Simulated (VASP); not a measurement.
Wanted: the native input for a VASP 6.6.1 run.

| Item | Value |
| --- | --- |
| Task | relaxation of the atoms |
| Functional | PBEsol |
| Potentials or basis | VASP PAW PBE potentials, release 64 (Nb_sv) |
| Cutoff | 520 eV |
| k mesh | 8 × 7 × 1 |
| Occupations | fermi-dirac, width 0.1 eV |
| Spin | no spin polarisation |
| Dipole correction | yes |
| Further INCAR settings | ALGO = Normal; EDIFF = 1e-06; IBRION = 2; EDIFFG = -0.01; NSW = 60 |

The structure of Nb lies in POSCAR:

```
Nb
1.0
    4.9074890921      0.0000000000      0.0000000000
    0.0000000000      5.1923512556      0.0000000000
    0.0000000000      0.0000000000     18.8333000000
Nb
6
Direct
    0.3333333330      0.7500000000      0.4247784470
    0.6666666670      0.2500000000      0.4247784470
    0.8333333330      0.7500000000      0.5000000000
    0.1666666670      0.2500000000      0.5000000000
    0.3333333330      0.7500000000      0.5752215530
    0.6666666670      0.2500000000      0.5752215530
```

The input as run:

INCAR

```
ALGO = Normal ; DIPOL = 0.5 0.5 0.500
EDIFF = 1E-6 ; EDIFFG = -0.01
ENCUT = 520 ; GGA = PS
IBRION = 2 ; IDIPOL = 3
ISIF = 2 ; ISMEAR = -1
KPAR = 2 ; LASPH = T
LCHARG = F ; LDIPOL = T
LREAL = F ; LWAVE = F
NELM = 80 ; NSW = 60
PREC = Accurate ; SIGMA = 0.1
```

KPOINTS

```
k-points
0
Gamma
  8 7 1
```

Potentials or basis: VASP PAW PBE potentials, release 64 (Nb_sv).

Launch:

```bash
$ cat potpaw_PBE.64/Nb_sv/POTCAR > POTCAR
$ mpirun -np 2 vasp_std > vasp.out
```

Results of the run:

- Energy gained by relaxing: 175.5 meV/atom
- Ionic steps: 30
- Largest force after relaxing: 0.008 eV/Å
- Band gap on the k mesh: zero (bands 39 and 40 overlap by 0.53 eV)

Caveat: the PAW data sets were made with another functional, which shifts forces and pressure a little.

It took 58 min on 2 MPI ranks on Intel(R) Xeon(R) 6975P-C (Granite Rapids), on a shared host, peak memory 0.7 GiB a rank.
